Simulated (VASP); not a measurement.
Set up this calculation in VASP 6.6.1, as the native input.

- Task: single point
- Functional: r2SCAN
- Potentials or basis: VASP PAW PBE potentials, release 64 (Fe)
- Cutoff: 660 eV
- k mesh: 13 × 13 × 13
- Occupations: fermi-dirac, width 0.1 eV
- Spin: no spin polarisation
- Dipole correction: no
- Further INCAR settings: ALGO = Normal; EDIFF = 1e-06; NBANDS = 10

Crystal: Fe.

```
CELL_PARAMETERS angstrom
-1.36502 1.36502 1.36502
1.36502 -1.36502 1.36502
1.36502 1.36502 -1.36502
ATOMIC_POSITIONS crystal
Fe 0.00000 0.00000 0.00000
```

These files were run (other wordings do the same):

POSCAR

```
Fe
1.0
   -1.3650158294      1.3650158294      1.3650158294
    1.3650158294     -1.3650158294      1.3650158294
    1.3650158294      1.3650158294     -1.3650158294
Fe
1
Direct
    0.0000000000      0.0000000000      0.0000000000
```

INCAR.step1

```
ALGO = Normal ; EDIFF = 1E-5
ENCUT = 660 ; GGA = PE
GGA_COMPAT = F ; ISMEAR = -1
LASPH = T ; LCHARG = F
LREAL = F ; LWAVE = T
NBANDS = 10 ; NELM = 120
PREC = Accurate ; SIGMA = 0.1
```

INCAR.step2

```
ALGO = Normal ; EDIFF = 1E-6
ENCUT = 660 ; GGA_COMPAT = F
ISIF = 2 ; ISMEAR = -1
ISTART = 1 ; LASPH = T
LCHARG = F ; LMIXTAU = T
LREAL = F ; LWAVE = F
METAGGA = R2SCAN ; NBANDS = 10
NELM = 120 ; PREC = Accurate
SIGMA = 0.1
```

KPOINTS

```
k-points
0
Gamma
  13 13 13
```

Potentials or basis: VASP PAW PBE potentials, release 64 (Fe).

Run with:

```console
$ cat potpaw_PBE.64/Fe/POTCAR > POTCAR
$ cp INCAR.step1 INCAR
$ mpirun -np 1 vasp_std > vasp.out
$ cp INCAR.step2 INCAR
$ mpirun -np 1 vasp_std > vasp.out
```

Results of the run:

| Item | Value |
| --- | --- |
| Pressure | 0.7 GPa |
| Band gap on the k mesh | zero (band 4 reaches 7.87 eV, above the bottom of band 5 at 5.84 eV) |

Caveat: the PAW data sets were made with another functional, which shifts forces and pressure a little; the run has no spin polarisation.

It took 22 s on 1 thread of Intel(R) Xeon(R) Platinum 8559C (Emerald Rapids), with other jobs on the host, peak memory 0.13 GiB.
